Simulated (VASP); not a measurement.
# Ga (Fm-3m) in VASP: further runs, part 2 of 2

VASP 6.6.1. The steps go on from the part before.

## 4. Electric field gradients, PBE (volume scaled by 1.02)

Input file INCAR:

```
SYSTEM = Ga
PREC     = Accurate       ! precision mode
ENCUT    = 520            ! plane-wave cutoff, eV
EDIFF    = 1E-8           ! SCF threshold, eV
ISMEAR   = -1             ! smearing method
SIGMA    = 0.05           ! smearing width, eV
LREAL    = .FALSE.        ! projectors in reciprocal space
LASPH    = .TRUE.         ! aspherical terms in the spheres
NELM     = 100            ! most SCF steps
ALGO     = Normal         ! electronic algorithm
ISIF     = 2              ! what is computed and relaxed
LWAVE    = .FALSE.        ! write WAVECAR
LCHARG   = .FALSE.        ! write CHGCAR
GGA      = PE             ! functional
LEFG     = .TRUE.       
NBANDS   = 12             ! bands
```

Input file KPOINTS:

```
Automatic mesh
0
G
  17 17 17
  0 0 0
```

Input file POSCAR:

```
Ga
1.0
    0.0000000000      2.1314389183      2.1314389183
    2.1314389183      0.0000000000      2.1314389183
    2.1314389183      2.1314389183      0.0000000000
Ga
1
Direct
    0.0000000000      0.0000000000      0.0000000000
```

Potentials or basis: VASP PAW PBE potentials, release 64 (Ga_d).

Command:

```
cat potpaw_PBE.64/Ga_d/POTCAR > POTCAR
mpirun -np 1 vasp_std > vasp.out
```

OUTCAR:

```text
SYSTEM = Ga
   PREC = Accurate
   ENCUT = 520
   EDIFF = 1E-8
   ISMEAR = -1
   LREAL = .FALSE.
   LASPH = .TRUE.
   NELM = 100
   ISIF = 2
   GGA = PE

 ion  position               nearest neighbor table
   1  0.000  0.000  0.000-

  LATTYP: Found a face centered cubic cell.
 ALAT       =     4.2628778366

  Lattice vectors:

 A1 = (   0.0000000000,   2.1314389183,   2.1314389183)
 A2 = (   2.1314389183,   0.0000000000,   2.1314389183)
 A3 = (   2.1314389183,   2.1314389183,   0.0000000000)

Analysis of symmetry for initial positions (statically):
=====================================================================
 Subroutine PRICEL returns:
 Original cell was already a primitive cell.

 Routine SETGRP: Setting up the symmetry group for a
 face centered cubic supercell.

 Subroutine GETGRP returns: Found 48 space group operations
 (whereof 48 operations were pure point group operations)
 out of a pool of 48 trial point group operations.

The static configuration has the point symmetry O_h .

Analysis of symmetry for dynamics (positions and initial velocities):
=====================================================================
 Subroutine PRICEL returns:
 Original cell was already a primitive cell.

 Routine SETGRP: Setting up the symmetry group for a
 face centered cubic supercell.

 Subroutine GETGRP returns: Found 48 space group operations
 (whereof 48 operations were pure point group operations)
 out of a pool of 48 trial point group operations.

The dynamic configuration has the point symmetry O_h .
[... 159 lines left out ...]
      7      17.2504      0.00000
      8      17.2504      0.00000
      9      17.2504      0.00000
     10      21.0089      0.00000
     11      21.1658      0.00000
     12      21.1658      0.00000
[... 331 lines left out ...]
 k-point    24 :      -0.1176    0.0588    0.0000
  band No.  band energies     occupation
      1      -9.5668      2.00000
      2      -9.5383      2.00000
      3      -9.5355      2.00000
      4      -9.4559      2.00000
      5      -9.4381      2.00000
      6      -4.9739      2.00000
      7      13.2556      0.00000
      8      14.9567      0.00000
      9      17.2217      0.00000
     10      19.9191      0.00000
     11      21.7801      0.00000
     12      23.0659      0.00000

 [... further k-points ...]

------------------------ aborting loop because EDIFF is reached ----------------------------------------

  FORCE on cell =-STRESS in cart. coord.  units (eV):
  Direction    XX          YY          ZZ          XY          YZ          ZX
  --------------------------------------------------------------------------------------
  -------------------------------------------------------------------------------------
  Total       -0.0995937     -0.0995937     -0.0995937      0.0000000      0.0000000     -0.0000000
  in kB       -8.2393655     -8.2393655     -8.2393655      0.0000000      0.0000000     -0.0000000
  external PRESSURE =      -8.2393655 kB  Pullay stress =       0.0000000 kB

 VOLUME and BASIS-vectors are now :
 -----------------------------------------------------------------------------
  energy-cutoff  :      520.00
  volume of cell :       19.37
      direct lattice vectors                 reciprocal lattice vectors
     0.000000000  2.131438918  2.131438918    -0.234583312  0.234583312  0.234583312
     2.131438918  0.000000000  2.131438918     0.234583312 -0.234583312  0.234583312
     2.131438918  2.131438918  0.000000000     0.234583312  0.234583312 -0.234583312

 POSITION                                       TOTAL-FORCE (eV/Angst)
 -----------------------------------------------------------------------------------
      0.00000      0.00000      0.00000         0.000000     -0.000000      0.000000
 -----------------------------------------------------------------------------------
    total drift:                                0.000000      0.000000      0.000000

  FREE ENERGIE OF THE ION-ELECTRON SYSTEM (eV)
  ---------------------------------------------------
  free  energy   TOTEN  =        -2.8872947119 eV

  energy  without entropy=       -2.8843055990  energy(sigma->0) =       -2.88580016

 Electric field gradients (V/A^2)
---------------------------------------------------------------------
 ion       V_xx      V_yy      V_zz      V_xy      V_xz      V_yz
---------------------------------------------------------------------
   1      -0.000    -0.000     0.000     0.002     0.002     0.002
---------------------------------------------------------------------

 Electric field gradients after diagonalization (V/A^2)
 (convention: |V_zz| > |V_xx| > |V_yy|)
----------------------------------------------------------------------
 ion       V_xx      V_yy      V_zz     asymmetry (V_yy - V_xx)/ V_zz
----------------------------------------------------------------------
   1      -0.002    -0.002     0.003       0.000
----------------------------------------------------------------------

           NMR quadrupolar parameters

 Cq : quadrupolar parameter    Cq=e*Q*V_zz/h
 eta: asymmetry parameters     (V_yy - V_xx)/ V_zz
 Q  : nuclear electric quadrupole moment in mb (millibarn)
----------------------------------------------------------------------
 ion       Cq(MHz)       eta       Q (mb)
----------------------------------------------------------------------
   1       0.000       0.000       1.000
----------------------------------------------------------------------
```

OSZICAR:

```text
N       E                     dE             d eps       ncg     rms          rms(c)
DAV:   1     0.456641405787E+02    0.45664E+02   -0.66808E+03  4168   0.184E+03
DAV:   2    -0.570671884695E+00   -0.46235E+02   -0.44462E+02  4164   0.270E+02
DAV:   3    -0.289310415339E+01   -0.23224E+01   -0.23168E+01  4552   0.471E+01
DAV:   4    -0.291257922766E+01   -0.19475E-01   -0.19473E-01  4672   0.467E+00
DAV:   5    -0.291278587869E+01   -0.20665E-03   -0.20665E-03  4720   0.454E-01    0.793E-01
DAV:   6    -0.289250380262E+01    0.20282E-01   -0.31747E-02  4960   0.353E+00    0.407E-01
DAV:   7    -0.288779642492E+01    0.47074E-02   -0.63176E-03  5876   0.129E+00    0.113E-01
DAV:   8    -0.288728999499E+01    0.50643E-03   -0.59332E-04  4732   0.440E-01    0.880E-03
DAV:   9    -0.288729441696E+01   -0.44220E-05   -0.59967E-06  5712   0.351E-02    0.304E-03
DAV:  10    -0.288729486448E+01   -0.44752E-06   -0.21280E-07  4656   0.651E-03    0.364E-04
DAV:  11    -0.288729474175E+01    0.12273E-06   -0.65135E-09  3416   0.132E-03    0.974E-05
DAV:  12    -0.288729470811E+01    0.33637E-07   -0.98299E-10  2860   0.407E-04    0.104E-05
DAV:  13    -0.288729471190E+01   -0.37890E-08   -0.25135E-10  2500   0.188E-04
   1 F= -.28872947E+01 E0= -.28858002E+01  d E =-.298911E-02
```

Run time: 25 s. Hardware: 1 thread of Intel Xeon Platinum 8488C (Sapphire Rapids), shared host; peak memory 0.16 GiB.

Results:

- Free energy: -2.8873 eV
- Pressure: -0.8 GPa

Caveat: without QUAD_EFG the Cq values of the log hold for a quadrupole moment of 1 mb, not for the nuclei.

## 5. Summary

```tsv
cell	gap on the mesh (eV)	pressure (GPa)
a = 2.974 Å, angles 60.0°, 1 atom	none	1.1
a = 2.994 Å, angles 60.0°, 1 atom	none	0.1
a = 3.014 Å, angles 60.0°, 1 atom	none	-0.8
```

Alike in all rows: task electric field gradients; level PBE; potentials or basis VASP PAW PBE potentials, release 64 (Ga_d); no spin polarisation; k mesh 17 × 17 × 17; cutoff (eV) 520; smearing fermi-dirac 0.05 eV.

Total energies depend on the potentials used, so only differences within one code and one set of settings carry meaning.
